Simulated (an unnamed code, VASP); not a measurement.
# Two plane-wave programs on SnSe

Contents of INCAR:

```
SYSTEM = SnSe
ALGO = Normal
EDIFF = 1E-7
ENCUT = 520
GGA = PE
ISIF = 2
ISMEAR = 0
IVDW = 12
LASPH = .True.
LCHARG = .False.
LREAL = .False.
LWAVE = .False.
NBANDS = 28
NELM = 60
PREC = Accurate
SIGMA = 0.03
```

The input KPOINTS:

```
k-points
0
Gamma
  8 8 6
  0 0 0
```

The input POSCAR:

```
SnSe
1.0
    4.3177180007      0.0000000000      0.0000000000
    0.0000000000      4.3177180007      0.0000000000
    0.0000000000      0.0000000000      5.7093185123
Sn Se
2 2
Direct
    0.5000000000      0.0000000000      0.2800664834
    0.0000000000      0.5000000000      0.7199335166
    0.5000000000      0.0000000000      0.7499352227
    0.0000000000      0.5000000000      0.2500647773
```

Input for the unnamed code:

```yaml
crystal:
  lattice:
    - [4.3177180007, 0.0, 0.0]
    - [0.0, 4.3177180007, 0.0]
    - [0.0, 0.0, 5.7093185123]
  atoms:
    - { symbol: Sn, position: [0.5, 0.0, 0.2800664834] }
    - { symbol: Sn, position: [0.0, 0.5, 0.7199335166] }
    - { symbol: Se, position: [0.5, 0.0, 0.7499352227] }
    - { symbol: Se, position: [0.0, 0.5, 0.2500647773] }
basis:
  ecutwfc: 420
kpoints:
  mp_grid: { grid: [8, 8, 6] }
hamiltonian:
  xc: pbe
  dispersion: d3bj
scf:
  occupations: { method: gaussian, width: 0.03 }
output:
  forces: true
  stress: true
  eigenvalues: true
  write_density: true
  write_potential: true
  elf: true
  volumetric_format: npy
```

Alike in both runs: task single point; functional PBE; dispersion D3(BJ); k mesh 8 × 8 × 6; occupations gaussian, width 0.03 eV; no spin polarisation.

```csv
,VASP,unnamed code
version,VASP 6.6.1,unnamed code
potentials or method,"VASP PAW PBE potentials, release 64 (Sn_d, Se)","scalar-relativistic, plane waves, PAW"
plane-wave cutoff (eV),520,420
valence electrons in the cell,40,60
```

The unnamed code gave:

| Item | Value |
| --- | --- |
| gap on the k mesh at the Fermi level (eV) | 0.35 |
| least direct gap on the mesh (eV) | 0.43 |
| pressure (GPa) | 1.8 |
| traceless stress, the component that is largest in VASP (GPa) | 7.97 |
| rms of the force components (eV/Å) | 0.300 |

Task: What did VASP give for the same quantities?

Result: gap on the k mesh at the Fermi level (eV): 0.35; least direct gap on the mesh (eV): 0.43; pressure (GPa): 1.8; traceless stress, the component that is largest in VASP (GPa): 8.01; rms of the force components (eV/Å): 0.308.

Atom by atom the forces differ by 0.008 eV/Å (rms over components). VASP's potentials hold 40 valence electrons a cell and the unnamed code's 60, so a difference there can come from the potentials and not from the codes.

How long it took:

- unnamed code: 17 s of wall time on 1 thread of an Arm Neoverse V1, started by `dft run input.yaml --threads 1 --pin off --max-ram 2048MiB --backend cpu --events-out ev --progress --plain --runs-dir out`.

Each run was timed once on a host shared with other jobs, which can slow it. A run may also have computed things that aren't shown. The unnamed code was a development build. These times show the scale of the cost.
